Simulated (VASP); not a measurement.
Runs of VASP 6.6.1 on MgB2. The structure is that of space group P6/mmm (No. 191), or close to it. The cells are those of the table. 

```tsv
task	cell	gap on the mesh (eV)	pressure (GPa)	largest force (eV/Å)
single point	a = 3.086, b = 3.045, c = 3.524 Å, angles 89.4, 88.3, 118.7°, 3 atoms	none	-0.9	0.07
electric field gradients	a = 3.086, b = 3.045, c = 3.524 Å, angles 89.4, 88.3, 118.7°, 3 atoms	none	-0.9	0.07
single point	a = 3.085, b = 3.072, c = 3.523 Å, angles 89.8, 89.4, 119.6°, 3 atoms	none	(a)	0.02
single point	a = 3.085, b = 3.112, c = 3.523 Å, angles 90.4, 91.1, 120.9°, 3 atoms	none	-1.1	0.04
```

Alike in all rows: level PBE; potentials or basis VASP PAW PBE potentials, release 64 (Mg, B); no spin polarisation; k mesh 12 × 12 × 9; cutoff (eV) 520; smearing fermi-dirac 0.05 eV.

Problem. Fill in the values left out.

Solution. (a) -1.3.

A gap of «none» marks levels without a gap at the run's occupations.

Run times: 4 timed runs behind this (inputs of 3 atoms) needed 3.5 to 4.9 min of wall time each, on one MPI rank of virtual AMD Turin. Launch command: `mpirun -np 1 vasp_std > vasp.out`. The hosts were shared with other jobs.
